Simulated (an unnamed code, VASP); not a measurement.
## One calculation of BeCu2SnS4, two programs

POSCAR

```
BeCu2SnS4
1.0
   -2.5989868744      2.5989868744      5.1110825302
    2.5989868744     -2.5989868744      5.1110825302
    2.5989868744      2.5989868744     -5.1110825302
Cu Be Sn S
2 1 1 4
Direct
    0.0000000000      0.0000000000      0.0000000000
    0.7500000000      0.2500000000      0.5000000000
    0.2500000000      0.7500000000      0.5000000000
    0.5000000000      0.5000000000      0.0000000000
    0.1162254132      0.6393965347      1.0292526301
    0.3606034653      0.3898560954      0.4768288785
    0.6101439046      0.0869727831     -0.0292526301
    0.9130272169      0.8837745868      0.5231711215
```

File INCAR.step1:

```
PREC = Accurate
ENCUT = 520
ISMEAR = 0
SIGMA = 0.01
LREAL = False
LASPH = True
NELM = 80
NBANDS = 41
GGA = PE
ALGO = Normal
EDIFF = 1E-4
LWAVE = True
LCHARG = False
```

INCAR.step2

```
PREC = Accurate
ENCUT = 520
EDIFF = 1E-7
ISMEAR = 0
SIGMA = 0.01
LREAL = False
LASPH = True
NELM = 80
ALGO = Normal
ISIF = 2
LWAVE = False
LCHARG = False
METAGGA = R2SCAN
LMIXTAU = True
NBANDS = 41
ISTART = 1
```

KPOINTS

```
regular mesh
0
Gamma
  6 6 6
```

Input for the unnamed code:

```yaml
crystal:
  lattice:
    - [-2.5989868744, 2.5989868744, 5.1110825302]
    - [2.5989868744, -2.5989868744, 5.1110825302]
    - [2.5989868744, 2.5989868744, -5.1110825302]
  atoms:
    - { symbol: Cu, position: [0.0, 0.0, 0.0] }
    - { symbol: Cu, position: [0.75, 0.25, 0.5] }
    - { symbol: Be, position: [0.25, 0.75, 0.5] }
    - { symbol: Sn, position: [0.5, 0.5, 0.0] }
    - { symbol: S, position: [0.1162254132, 0.6393965347, 1.0292526301] }
    - { symbol: S, position: [0.3606034653, 0.3898560954, 0.4768288785] }
    - { symbol: S, position: [0.6101439046, 0.0869727831, -0.0292526301] }
    - { symbol: S, position: [0.9130272169, 0.8837745868, 0.5231711215] }
kpoints:
  mp_grid: { grid: [6, 6, 6] }
hamiltonian:
  xc: r2scan
scf:
  occupations: { method: fixed }
  n_extra_bands: 6
output:
  forces: true
  stress: true
  eigenvalues: true
```

Alike in both runs: task single point; functional r2SCAN; k mesh 6 × 6 × 6; no spin polarisation.

```csv
,VASP,unnamed code
version,VASP 6.6.1,unnamed code
potentials or method,"VASP PAW PBE potentials, release 64 (Cu, Be, Sn_d, S)","plane waves, PAW"
plane-wave cutoff (eV),520,500
occupations,"gaussian, width 0.01 eV",fixed
valence electrons in the cell,62,78
```

```tsv
	VASP	unnamed code	unnamed code less VASP
gap on the k mesh at the Fermi level (eV)	1.22	1.19	-0.028
pressure (GPa)	6.1	6.1	-0.01
rms of the force components (eV/Å)	0.079	0.089	+0.0100
```

VASP's potentials were made for PBE, not for r2SCAN. Atom by atom the forces differ by 0.011 eV/Å (rms over components). VASP's potentials hold 62 valence electrons a cell and the unnamed code's 78, so a difference there can come from the potentials and not from the codes.

How long it took:

- unnamed code: 27 s of wall time on 2 threads of an Arm Neoverse V1, started by `dft run input.yaml --threads 2 --pin off --max-ram 3686MiB --backend cpu --events-out ev --progress --plain --runs-dir out`.

Each run was timed once on a shared host, so it is rough. A run may also have computed things that aren't shown. The unnamed code was a development build.
